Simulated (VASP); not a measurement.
# MgF2 (d3) (Pa-3) in VASP: further runs

MgF2 (d3) is run at these levels: PBE+D3(BJ); tasks: single point.

Everything below comes from runs of VASP 6.6.1. Logs are shortened: lines on timing, memory, paths and dates and some standing lists are left out, and cuts for length are marked.

## Step 1: The cell of the first run

The structure is cubic, space group Pa-3 (No. 205). The conventional cell has a = 4.978 Å, b = 4.978 Å, c = 4.978 Å, α = 90.00°, β = 90.00°, γ = 90.00°. Within 2.7 Å of Mg (site symmetry -3) lie 6 F at 2.03 Å. F (site symmetry 3) has 3 Mg at 2.03 Å and 6 F at 2.65 Å within 2.7 Å.

## Step 2: Single point, PBE+D3(BJ)

The input, INCAR:

```
ALGO = Normal ; EDIFF = 1E-6
ENCUT = 520 ; GGA = PE
ISIF = 2 ; ISMEAR = 0
IVDW = 12 ; LASPH = T
LCHARG = F ; LREAL = F
LWAVE = F ; NBANDS = 44
NELM = 100 ; PREC = Accurate
SIGMA = 0.02
```

The input, KPOINTS:

```
k-points
0
Gamma
  6 6 6
```

The input, POSCAR:

```
MgF2
1.0
    4.9784787761      0.0000000000      0.0000000000
    0.0000000000      4.9784787761      0.0000000000
    0.0000000000      0.0000000000      4.9784787761
Mg F
4 8
Direct
    0.0000000000      0.5000000000      0.5000000000
    0.5000000000      0.5000000000      0.0000000000
    0.5000000000      0.0000000000      0.5000000000
    0.0000000000      0.0000000000      0.0000000000
    0.3406677141      0.1593322859      0.8406677141
    0.1593322859      0.8406677141      0.3406677141
    0.8406677141      0.3406677141      0.1593322859
    0.6593322859      0.6593322859      0.6593322859
    0.3406677141      0.3406677141      0.3406677141
    0.1593322859      0.6593322859      0.8406677141
    0.8406677141      0.1593322859      0.6593322859
    0.6593322859      0.8406677141      0.1593322859
```

Potentials or basis: VASP PAW PBE potentials, release 64 (Mg, F).

Launch:

```sh
cat potpaw_PBE.64/Mg/POTCAR potpaw_PBE.64/F/POTCAR > POTCAR
mpirun -np 1 vasp_std > vasp.out
```

OUTCAR:

```text
EDIFF = 1E-6
   ENCUT = 520
   GGA = PE
   ISIF = 2
   ISMEAR = 0
   IVDW = 12
   LASPH = T
   LREAL = F
   NELM = 100
   PREC = Accurate
 IVDW          = 12

 ion  position               nearest neighbor table
   1  0.000  0.500  0.500-   6 2.03   7 2.03   8 2.03   9 2.03  10 2.03  11 2.03   2 3.52   3 3.52
                             4 3.52   2 3.52   4 3.52   3 3.52   4 3.52   4 3.52   2 3.52   3 3.52
   2  0.500  0.500  0.000-   5 2.03   7 2.03   8 2.03   9 2.03  10 2.03  12 2.03   1 3.52   3 3.52
                             4 3.52   1 3.52   3 3.52   3 3.52   4 3.52   3 3.52   1 3.52   4 3.52
   3  0.500  0.000  0.500-   5 2.03   6 2.03   8 2.03   9 2.03  11 2.03  12 2.03   1 3.52   2 3.52
                             4 3.52   2 3.52   4 3.52   1 3.52   2 3.52   2 3.52   1 3.52   4 3.52
   4  0.000  0.000  0.000-   5 2.03   6 2.03   7 2.03  10 2.03  11 2.03  12 2.03   1 3.52   2 3.52
                             3 3.52   1 3.52   3 3.52   1 3.52   2 3.52   1 3.52   2 3.52   3 3.52
   5  0.341  0.159  0.841-   2 2.03   3 2.03   4 2.03
   6  0.159  0.841  0.341-   1 2.03   3 2.03   4 2.03
   7  0.841  0.341  0.159-   1 2.03   2 2.03   4 2.03
   8  0.659  0.659  0.659-   1 2.03   2 2.03   3 2.03
   9  0.341  0.341  0.341-   1 2.03   2 2.03   3 2.03
  10  0.159  0.659  0.841-   1 2.03   2 2.03   4 2.03
  11  0.841  0.159  0.659-   1 2.03   3 2.03   4 2.03
  12  0.659  0.841  0.159-   2 2.03   3 2.03   4 2.03

  LATTYP: Found a simple cubic cell.
 ALAT       =     4.9784787761

  Lattice vectors:

 A1 = (   4.9784787761,   0.0000000000,   0.0000000000)
 A2 = (   0.0000000000,   4.9784787761,   0.0000000000)
 A3 = (   0.0000000000,   0.0000000000,   4.9784787761)

Analysis of symmetry for initial positions (statically):
=====================================================================
 Subroutine PRICEL returns:
 Original cell was already a primitive cell.

 Routine SETGRP: Setting up the symmetry group for a
 simple cubic supercell.

 Subroutine GETGRP returns: Found 24 space group operations
 (whereof  6 operations were pure point group operations)
 out of a pool of 48 trial point group operations.

The static configuration has the point symmetry S_6 .
 The point group associated with its full space group is T_h .

Analysis of symmetry for dynamics (positions and initial velocities):
=====================================================================
 Subroutine PRICEL returns:
 Original cell was already a primitive cell.

 Routine SETGRP: Setting up the symmetry group for a
 simple cubic supercell.

[... 137 lines left out ...]
   EMIN   =  10.00;   EMAX   =-10.00  energy-range for DOS
   EFERMI =   0.00;   METHOD = LEGACY
   ISMEAR =     0;   SIGMA  =   0.02  broadening in eV -4-tet -1-fermi 0-gaus
   EFERMI_NEDOS =   21; number of points for ismear=-14 and -15
   IALGO  =     38    algorithm
   IMIX   =      4    mixing-type and parameters
     AMIX     =   0.40;   BMIX     =  1.00
     AMIX_MAG =   1.60;   BMIX_MAG =  1.00
  volume/ion in A,a.u.               =      10.28        69.39
  Fermi-wavevector in a.u.,A,eV,Ry     =   1.315340  2.485633 23.539717  1.730120
  Thomas-Fermi vector in A             =   2.445530
   LORBIT       =      0    0 simple, 1 ext, 2 COOP (PROOUT), +10 PAW based schemes
   GGA     = PE    functional components
   LHFCALC =     F    Hartree Fock is set to
   AEXX    =    0.0000 exact exchange contribution
   IVDW    =    12    specifies the selected vdW correction
   LEPSILON=     F    determine dielectric tensor
   LRPA    =     F    only Hartree local field effects (RPA)
 non-spin polarized calculation
 Gauss-broadening in eV      SIGMA  =   0.02
  energy-cutoff  :      520.00
  volume of cell :      123.39
 maximum number of plane-waves:      3362
 NGX is ok and might be reduce to    40
   NGX = 19   NGY = 19   NGZ = 19

 number of electron      63.9999999 magnetization

 Free energy of the ion-electron system (eV)
  ---------------------------------------------------
  ext. energy  EPLUGINS =         0.00000000
  ---------------------------------------------------
  free energy    TOTEN  =       -62.25716060 eV

  energy without entropy =      -62.25716060  energy(sigma->0) =      -62.25716060

 E-fermi :  -0.4693     XC(G=0): -10.1252

 val. band max:       -0.5857206834   @ k =   0.0000   0.0000   0.0000
 cond. band min:       6.2491922571   @ k =   0.0000   0.0000   0.0000
 fundamental gap:      6.8349129405
 Fermi energy:        -0.4693154294

 k-point     1 :       0.0000    0.0000    0.0000
  band No.  band energies     occupation
      1     -21.3858      2.00000
      2     -20.6289      2.00000
      3     -20.6289      2.00000
      4     -20.6289      2.00000
      5     -20.4291      2.00000
      6     -20.4291      2.00000
[... 1117 lines left out ...]
     43      15.2567      0.00000
     44      15.2567      0.00000

------------------------ aborting loop because EDIFF is reached ----------------------------------------

 Edisp (eV)   -1.87295

 E8    (eV) :    -0.6860

  FORCE on cell =-STRESS in cart. coord.  units (eV):
  Direction    XX          YY          ZZ          XY          YZ          ZX
  --------------------------------------------------------------------------------------
  -------------------------------------------------------------------------------------
  Total      -0.81087    -0.81087    -0.81087     0.00000    -0.00000    -0.00000
  in kB     -10.52861   -10.52861   -10.52861     0.00000    -0.00000    -0.00000
  external pressure =      -10.53 kB  Pullay stress =        0.00 kB

 VOLUME and BASIS-vectors are now :
 -----------------------------------------------------------------------------
  energy-cutoff  :      520.00
  volume of cell :      123.39
      direct lattice vectors                 reciprocal lattice vectors
     4.978478776  0.000000000  0.000000000     0.200864570  0.000000000  0.000000000
     0.000000000  4.978478776  0.000000000     0.000000000  0.200864570  0.000000000
     0.000000000  0.000000000  4.978478776     0.000000000  0.000000000  0.200864570

 POSITION                                       TOTAL-FORCE (eV/Angst)
 -----------------------------------------------------------------------------------
      0.00000      2.48924      2.48924         0.000000      0.000000     -0.000000
      2.48924      2.48924      0.00000         0.000000      0.000000     -0.000000
      2.48924      0.00000      2.48924         0.000000      0.000000     -0.000000
      0.00000      0.00000      0.00000         0.000000      0.000000     -0.000000
      1.69601      0.79323      4.18525        -0.001883      0.001883     -0.001883
      0.79323      4.18525      1.69601         0.001883     -0.001883     -0.001883
      4.18525      1.69601      0.79323        -0.001883     -0.001883      0.001883
      3.28247      3.28247      3.28247         0.001883      0.001883      0.001883
      1.69601      1.69601      1.69601        -0.001883     -0.001883     -0.001883
      0.79323      3.28247      4.18525         0.001883      0.001883     -0.001883
      4.18525      0.79323      3.28247        -0.001883      0.001883      0.001883
      3.28247      4.18525      0.79323         0.001883     -0.001883      0.001883
 -----------------------------------------------------------------------------------
    total drift:                                0.000000     -0.000000      0.000000

  FREE ENERGIE OF THE ION-ELECTRON SYSTEM (eV)
  ---------------------------------------------------
  free  energy   TOTEN  =       -64.1301087778 eV

  energy  without entropy=      -64.1301087778  energy(sigma->0) =      -64.13010878
```

OSZICAR:

```text
N       E                     dE             d eps       ncg     rms          rms(c)
DAV:   1     0.378660754572E+03    0.37866E+03   -0.36159E+04  2240   0.139E+03
DAV:   2    -0.487768794960E+02   -0.42744E+03   -0.41768E+03  2612   0.325E+02
DAV:   3    -0.673267358128E+02   -0.18550E+02   -0.18487E+02  2560   0.666E+01
DAV:   4    -0.674461694786E+02   -0.11943E+00   -0.11938E+00  2464   0.608E+00
DAV:   5    -0.674467856454E+02   -0.61617E-03   -0.61606E-03  2468   0.441E-01    0.141E+01
DAV:   6    -0.621912869397E+02    0.52555E+01   -0.18816E+01  2460   0.230E+01    0.420E+00
DAV:   7    -0.622117228921E+02   -0.20436E-01   -0.25224E-01  2280   0.244E+00    0.270E+00
DAV:   8    -0.622562270844E+02   -0.44504E-01   -0.12412E-01  2328   0.261E+00    0.305E-01
DAV:   9    -0.622566099232E+02   -0.38284E-03   -0.69264E-03  2568   0.434E-01    0.110E-01
DAV:  10    -0.622571611287E+02   -0.55121E-03   -0.53145E-04  2296   0.143E-01    0.250E-02
DAV:  11    -0.622571601358E+02    0.99285E-06   -0.61948E-05  2544   0.446E-02    0.749E-03
DAV:  12    -0.622571605976E+02   -0.46178E-06   -0.99051E-06  2460   0.176E-02
   1 F= -.64130109E+02 E0= -.64130109E+02  d E =-.308926E-18
```

stdout:

```text
POSCAR found type information on POSCAR MgF
 POSCAR found :  2 types and      12 ions
 scaLAPACK will be used
 LDA part: xc-table for (Slater+PW92), standard interpolation
 POSCAR, INCAR and KPOINTS ok, starting setup
 FFT: planning ... GRIDC
 FFT: planning ... GRID_SOFT
 FFT: planning ... GRID
 WAVECAR not read
 entering main loop
```

Run time: 2.3 min. Hardware: 1 thread of Intel Xeon Platinum 8259CL at 2.50GHz (Skylake/Cascade Lake), shared host; peak memory 0.29 GiB.

What came out:

```
Free energy                : -64.1301 eV
Pressure                   : -1.1 GPa
Largest force              : 0.003 eV/Å
Band gap on the k mesh     : 6.83 eV, direct
Dispersion energy per atom : -0.156 eV
```

Forces in eV/Å, atoms in the order of the input:
```
Mg   0.000  0.000  0.000
Mg   0.000  0.000  0.000
Mg   0.000  0.000  0.000
Mg   0.000  0.000  0.000
F   -0.002  0.002 -0.002
F    0.002 -0.002 -0.002
F   -0.002 -0.002  0.002
F    0.002  0.002  0.002
F   -0.002 -0.002 -0.002
F    0.002  0.002 -0.002
F   -0.002  0.002  0.002
F    0.002 -0.002  0.002
```

## Step 3: Single point, PBE+D3(BJ)

This run uses another cell than the first one, of 10.49 Å³/atom, 1.021 times its volume.

The input, INCAR:

```
PREC = Accurate ; ENCUT = 520
EDIFF = 1E-7 ; ISMEAR = 0
SIGMA = 0.1 ; LREAL = F
LASPH = T ; NELM = 100
ALGO = Normal ; ISIF = 2
LWAVE = F ; LCHARG = T
GGA = PE ; IVDW = 12
LELF = T ; LVHAR = T
NBANDS = 44
```

The input, KPOINTS:

```
regular mesh
0
Gamma
  4 4 4
```

The input, POSCAR:

```
MgF2
1.0
    5.0123390000      0.0000000000      0.0000000000
    0.0000000000      5.0123390000      0.0000000000
    0.0000000000      0.0000000000      5.0123390000
Mg F
4 8
Direct
    0.0000000000      0.5000000000      0.5000000000
    0.5000000000      0.5000000000      0.0000000000
    0.5000000000      0.0000000000      0.5000000000
    0.0000000000      0.0000000000      0.0000000000
    0.3399270000      0.1600730000      0.8399270000
    0.1600730000      0.8399270000      0.3399270000
    0.8399270000      0.3399270000      0.1600730000
    0.6600730000      0.6600730000      0.6600730000
    0.3399270000      0.3399270000      0.3399270000
    0.1600730000      0.6600730000      0.8399270000
    0.8399270000      0.1600730000      0.6600730000
    0.6600730000      0.8399270000      0.1600730000
```

Potentials or basis: VASP PAW PBE potentials, release 64 (Mg, F).

Launch:

```sh
cat potpaw_PBE.64/Mg/POTCAR potpaw_PBE.64/F/POTCAR > POTCAR
mpirun -np 1 vasp_std > vasp.out
```

Wall time 1.7 min (1 thread of Intel Xeon Platinum 8259CL at 2.50GHz (Skylake/Cascade Lake), shared host); peak memory 0.26 GiB.

The run converged. Its results:

```yaml
Free_energy: -64.1050 eV
Pressure: -3.0 GPa
Band_gap_on_the_k_mesh: 6.69 eV, direct
Dispersion_energy_per_atom: -0.153 eV
```

Levels at points of the mesh, in eV from the valence-band top:
```csv
k point,band 30,band 31,band 32,band 33,band 34,band 35
"(0.00, 0.00, 0.00)",0.00,0.00,0.00,6.69,12.36,12.36
"(0.50, 0.00, 0.00)",-0.28,-0.06,-0.06,8.93,8.93,12.64
"(0.50, 0.50, 0.00)",-0.26,-0.26,-0.26,10.48,10.48,10.48
"(0.50, 0.50, 0.50)",-0.47,-0.47,-0.47,11.60,11.60,11.60
```
